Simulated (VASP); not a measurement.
Crystal: TiO2.

```
Ti O
1.0
    -1.95203    1.95203    5.21052
     1.95203   -1.95203    5.21052
     1.95203    1.95203   -5.21052
Ti O
2 4
Direct
  0.00000 0.00000 0.00000
  0.75000 0.25000 0.50000
  0.79882 0.79882 0.00000
  0.20118 0.20118 0.00000
  0.95118 0.45118 0.50000
  0.54882 0.04882 0.50000
```

- Program: VASP 6.6.1
- Task: relaxation of cell and atoms
- Functional: PBE
- Potentials or basis: VASP PAW PBE potentials, release 64 (Ti_sv, O)
- Cutoff: 600 eV
- k mesh: 8 × 8 × 8
- Occupations: gaussian, width 0.1 eV
- Spin: no spin polarisation

At the start: pressure -18.1 GPa; volume 13.24 Å³/atom.

Question: How do energy, volume and symmetry change on relaxing?

Answer: Over 8 steps the energy falls by 95.1 meV/atom and the volume is 11.69 Å³/atom (-11.7 %); space group I4_1/amd (No. 141, to 0.1 Å) before and after.

Step by step:
| step | energy change (eV) | largest force (eV/Å) | pressure (GPa) | volume (Å³) |
| --- | --- | --- | --- | --- |
| 1 | 0.0000 | 0.2172 | -18.10 | 79.42 |
| 2 | 0.0961 | 1.2051 | 28.93 | 63.44 |
| 3 | -0.5331 | 0.3280 | -0.61 | 71.12 |
| 4 | -0.5334 | 0.3420 | -0.20 | 70.96 |
| 5 | -0.5473 | 0.1297 | -0.05 | 70.69 |
| 6 | -0.5495 | 0.0124 | 0.07 | 70.54 |
| 7 | -0.5597 | 0.0131 | 0.04 | 70.43 |
| 8 | -0.5704 | 0.0363 | 0.04 | 70.12 |

Final structure:
```
CELL_PARAMETERS angstrom
-1.90140 1.90140 4.84903
1.90140 -1.90140 4.84903
1.90140 1.90140 -4.84903
ATOMIC_POSITIONS crystal
Ti 0.00000 0.00000 0.00000
Ti 0.75000 0.25000 0.50000
O 0.79364 0.79364 0.00000
O 0.20636 0.20636 0.00000
O 0.95636 0.45636 0.50000
O 0.54364 0.04364 0.50000
```

Caveat: the relaxation stopped at a loose force limit of 0.05 eV/Å, so its end isn't a converged minimum.

Timing: the PBE cell relaxation behind this (6 atoms in its input) took 29 min (wall time) on one MPI rank of Intel Xeon Platinum 8375C (Ice Lake). The command was `mpirun -np 1 vasp_std > vasp.out`. The host was shared with other jobs, which can slow a run.
